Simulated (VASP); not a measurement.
# Nb (P-1) in VASP: single point with r2SCAN

Aim: the single point of Nb with r2SCAN.

Program: VASP 6.6.1. These are calculated values, not measurements. Logs are shortened: lines on timing, memory, paths and dates and some standing lists are left out, and cuts for length are marked.

## Step 1: The cell of the first run

The typed cell holds 2 atoms: a = 2.880 Å, b = 2.891 Å, c = 4.542 Å, α = 90.15°, β = 89.87°, γ = 60.30°.

## Step 2: Single point, r2SCAN

POSCAR

```
Nb
1.0
    1.4440300000      2.4920280000      0.0032810000
   -1.4547360000      2.4982100000     -0.0037250000
    0.0109610000     -0.0004010000      4.5423040000
Nb
2
Direct
    0.4013180000      0.2983990000      0.2513400000
    0.6256640000      0.7024440000      0.7471650000
```

INCAR.step1

```
PREC = Accurate
ENCUT = 550
ISMEAR = -1
SIGMA = 0.0107
LREAL = F
LASPH = T
NELM = 120
NBANDS = 20
GGA = PE
ALGO = Normal
EDIFF = 1E-5
LWAVE = T
LCHARG = F
GGA_COMPAT = F
```

INCAR.step2

```
PREC = Accurate
ENCUT = 550
EDIFF = 1E-6
ISMEAR = -1
SIGMA = 0.0107
LREAL = F
LASPH = T
NELM = 120
ALGO = Normal
ISIF = 2
LWAVE = F
LCHARG = F
METAGGA = R2SCAN
LMIXTAU = T
NBANDS = 20
ISTART = 1
GGA_COMPAT = F
```

KPOINTS

```
Automatic mesh
0
Gamma
  7 7 4
  0 0.5 0
```

Potentials or basis: VASP PAW PBE potentials, release 64 (Nb_sv).

Run with:

```console
cat potpaw_PBE.64/Nb_sv/POTCAR > POTCAR
cp INCAR.step1 INCAR
mpirun -np 1 vasp_std > vasp.out
cp INCAR.step2 INCAR
mpirun -np 1 vasp_std > vasp.out
```

OUTCAR:

```text
PREC = Accurate
   ENCUT = 550
   EDIFF = 1E-6
   ISMEAR = -1
   LREAL = F
   LASPH = T
   NELM = 120
   ISIF = 2
   METAGGA = R2SCAN
   ISTART = 1

 ion  position               nearest neighbor table
   1  0.401  0.298  0.251-   2 2.72   2 2.74   2 2.76   2 2.79   2 2.97   2 3.01
   2  0.626  0.702  0.747-   1 2.72   1 2.74   1 2.76   1 2.79   1 2.97   1 3.01

  LATTYP: Found a triclinic cell.
 ALAT       =     2.8987810583
 B/A-ratio  =     0.9935831524
 C/A-ratio  =     1.5669749289
 COS(alpha) =     0.0022726218
 COS(beta)  =     0.0048301322
 COS(gamma) =     0.4995229005

  Lattice vectors:

 A1 = (   2.8987660000,  -0.0061820000,   0.0070060000)
 A2 = (   1.4440300000,   2.4920280000,   0.0032810000)
 A3 = (   0.0109610000,  -0.0004010000,   4.5423040000)

Analysis of symmetry for initial positions (statically):
=====================================================================
 Subroutine PRICEL returns:
 Original cell was already a primitive cell.

 Routine SETGRP: Setting up the symmetry group for a
 triclinic supercell.

 Subroutine GETGRP returns: Found  2 space group operations
 (whereof  1 operations were pure point group operations)
 out of a pool of  2 trial point group operations.

The static configuration has the point symmetry C_1 .
 The point group associated with its full space group is S_2 .

Analysis of symmetry for dynamics (positions and initial velocities):
=====================================================================
 Subroutine PRICEL returns:
 Original cell was already a primitive cell.

 Routine SETGRP: Setting up the symmetry group for a
 triclinic supercell.

 Subroutine GETGRP returns: Found  2 space group operations
 (whereof  1 operations were pure point group operations)
 out of a pool of  2 trial point group operations.

The dynamic configuration has the point symmetry C_1 .
 The point group associated with its full space group is S_2 .

 Subroutine INISYM returns: Found  2 space group operations
 (whereof  1 operations are pure point group operations),
 and found     1 'primitive' translations

----------------------------------------------------------------------------------------

                                     Primitive cell

  volume of cell :      32.8531

[... 80 lines left out ...]
   ISTART =      1    job   : 0-new  1-cont  2-samecut
   ICHARG =      0    charge: 1-file 2-atom 10-const
   ISPIN  =      1    spin polarized calculation?
   LNONCOLLINEAR =      F non collinear calculations
   LSORBIT =      F    spin-orbit coupling
   LASPH  =      T    aspherical Exc in radial PAW
   ENCUT  =  550.0 eV  40.42 Ry    6.36 a.u.   5.51  5.53  8.69*2*pi/ulx,y,z
   NELM   =    120;   NELMIN=  2; NELMDL=  0     # of ELM steps
   EDIFF  = 0.1E-05   stopping-criterion for ELM
   LREAL  =      F    real-space projection
   EDIFFG = 0.1E-04   stopping-criterion for IOM
   NSW    =      0    number of steps for IOM
   IBRION =     -1    ionic relax: 0-MD 1-quasi-New 2-CG
   NFREE  =      0    steps in history (QN), initial steepest desc. (CG)
   ISIF   =      2    stress and relaxation
   ISYM   =      2    0-nonsym 1-usesym 2-fastsym
   POTIM  = 0.5000    time-step for ionic-motion
   TEBEG  =    0.0;   TEEND  =   0.0 temperature during run
   PSTRESS=    0.0 pullay stress
   NELECT =      26.0000    total number of electrons
   NUPDOWN=      -1.0000    fix difference up-down
   EMIN   =  10.00;   EMAX   =-10.00  energy-range for DOS
   EFERMI =   0.00;   METHOD = LEGACY
   ISMEAR =    -1;   SIGMA  =   0.01  broadening in eV -4-tet -1-fermi 0-gaus
   EFERMI_NEDOS =   21; number of points for ismear=-14 and -15
   IALGO  =     38    algorithm
   IMIX   =      4    mixing-type and parameters
     AMIX     =   0.40;   BMIX     =  1.00
     AMIX_MAG =   1.60;   BMIX_MAG =  1.00
  volume/ion in A,a.u.               =      16.43       110.85
  Fermi-wavevector in a.u.,A,eV,Ry     =   1.514284  2.861581 31.198909  2.293055
  Thomas-Fermi vector in A             =   2.623962
   LORBIT       =      0    0 simple, 1 ext, 2 COOP (PROOUT), +10 PAW based schemes
   METAGGA = R2SCAN    functional components
   LHFCALC =     F    Hartree Fock is set to
   AEXX    =    0.0000 exact exchange contribution
   IVDW    =     0    specifies the selected vdW correction
   LEPSILON=     F    determine dielectric tensor
   LRPA    =     F    only Hartree local field effects (RPA)
 non-spin polarized calculation
  energy-cutoff  :      550.00
  volume of cell :       32.85
 maximum number of plane-waves:       984
 NGX is ok and might be reduce to    24

 number of electron      26.0000000 magnetization

 Free energy of the ion-electron system (eV)
  ---------------------------------------------------
  ext. energy  EPLUGINS =         0.00000000
  ---------------------------------------------------
  free energy    TOTEN  =       -48.73211653 eV

  energy without entropy =      -48.73064392  energy(sigma->0) =      -48.73138022

 E-fermi :  12.9000     XC(G=0): -14.1481

 val. band max:       12.8910454628   @ k =   0.2857   0.5000   0.2500
 cond. band min:      12.9030768496   @ k =   0.1429   0.0714   0.5000
 fundamental gap:      0.0120313868
 Fermi energy:        12.9000420267

 k-point     1 :      -0.0000    0.0714    0.0000
  band No.  band energies     occupation
      1     -43.5419      2.00000
      2     -43.1191      2.00000
      3     -19.8285      2.00000
      4     -18.3439      2.00000
      5     -18.1287      2.00000
      6     -18.0350      2.00000
[... 541 lines left out ...]
     19      20.4102      0.00000
     20      23.9334      0.00000

 [... further k-points ...]

------------------------ aborting loop because EDIFF is reached ----------------------------------------

  FORCE on cell =-STRESS in cart. coord.  units (eV):
  Direction    XX          YY          ZZ          XY          YZ          ZX
  --------------------------------------------------------------------------------------
  -------------------------------------------------------------------------------------
  Total        3.9921337      5.0887686      5.9972838     -1.8114549     -0.0169756     -0.0647096
  in kB      194.6881694    248.1688029    292.4752268    -88.3409395     -0.8278675     -3.1557567
  external PRESSURE =     245.1107330 kB  Pullay stress =       0.0000000 kB

 VOLUME and BASIS-vectors are now :
 -----------------------------------------------------------------------------
  energy-cutoff  :      550.00
  volume of cell :       32.85
      direct lattice vectors                 reciprocal lattice vectors
     1.444030000  2.492028000  0.003281000     0.345405291  0.201132200 -0.000815739
    -1.454736000  2.498210000 -0.003725000    -0.344550646  0.199652124  0.000849058
     0.010961000 -0.000401000  4.542304000    -0.000532048  0.000018446  0.220153878

 POSITION                                       TOTAL-FORCE (eV/Angst)
 -----------------------------------------------------------------------------------
      0.14818      1.74546      1.14187         1.013326      0.517146     -0.308697
     -0.11020      3.31373      3.39329        -1.013326     -0.517146      0.308697
 -----------------------------------------------------------------------------------
    total drift:                               -0.000004      0.000003     -0.000002

  FREE ENERGIE OF THE ION-ELECTRON SYSTEM (eV)
  ---------------------------------------------------
  free  energy   TOTEN  =       -48.7321165314 eV

  energy  without entropy=      -48.7306439174  energy(sigma->0) =      -48.73138022
```

OSZICAR.step1:

```text
N       E                     dE             d eps       ncg     rms          rms(c)
DAV:   1     0.321663288182E+03    0.32166E+03   -0.15453E+04  3960   0.145E+03
DAV:   2     0.497660928117E+01   -0.31669E+03   -0.30967E+03  4260   0.566E+02
DAV:   3    -0.190130778768E+02   -0.23990E+02   -0.23264E+02  7532   0.115E+02
DAV:   4    -0.200690667151E+02   -0.10560E+01   -0.10465E+01  5208   0.215E+01
DAV:   5    -0.201357873496E+02   -0.66721E-01   -0.66667E-01  6788   0.494E+00    0.114E+01
DAV:   6    -0.195373958513E+02    0.59839E+00   -0.11435E+00  5788   0.110E+01    0.421E+00
DAV:   7    -0.194772653195E+02    0.60131E-01   -0.51438E-01  7052   0.681E+00    0.147E+00
DAV:   8    -0.194928034540E+02   -0.15538E-01   -0.54463E-02  5524   0.240E+00    0.245E-01
DAV:   9    -0.194926201159E+02    0.18334E-03   -0.53620E-03  6400   0.599E-01    0.910E-02
DAV:  10    -0.194926270799E+02   -0.69640E-05   -0.13055E-04  5720   0.127E-01    0.353E-02
DAV:  11    -0.194926063677E+02    0.20712E-04   -0.89734E-06  2916   0.419E-02    0.755E-03
DAV:  12    -0.194926049429E+02    0.14248E-05   -0.36805E-06  2456   0.245E-02
   1 F= -.19492605E+02 E0= -.19491959E+02  d E =-.129168E-02
```

Wall time 4.8 min (1 thread of Intel Xeon 8481C, shared host); peak memory 0.19 GiB.

Results:

| Quantity | Value |
| --- | --- |
| Free energy | -48.7321 eV |
| Pressure | 24.5 GPa |
| Largest force | 1.179 eV/Å |
| Band gap on the k mesh | zero (bands 13 and 14 overlap by 3.22 eV) |

Forces in eV/Å, atoms in the order of the input:
```
Nb   1.013  0.517 -0.309
Nb  -1.013 -0.517  0.309
```

Stress tensor (GPa, compression positive):
```
19.47 -8.83 -0.32
-8.83 24.82 -0.08
-0.32 -0.08 29.25
```

Levels at points of the mesh, in eV from the Fermi level:
```
           k point  band 9  band 10  band 11  band 12  band 13  band 14  band 15  band 16  band 17  band 18
(0.00, 0.50, 0.00)   -4.40    -3.35    -3.15    -0.39    -0.30     0.02     0.91     5.28     5.54     6.14
(0.00, 0.50, 0.50)   -4.67    -4.63    -2.66    -2.53     2.29     2.45     2.75     2.79     5.69     5.72
```

Caveat: the stress differs along the axes, from 19 to 29 GPa; the PAW data sets were made with another functional, which shifts forces and pressure a little.
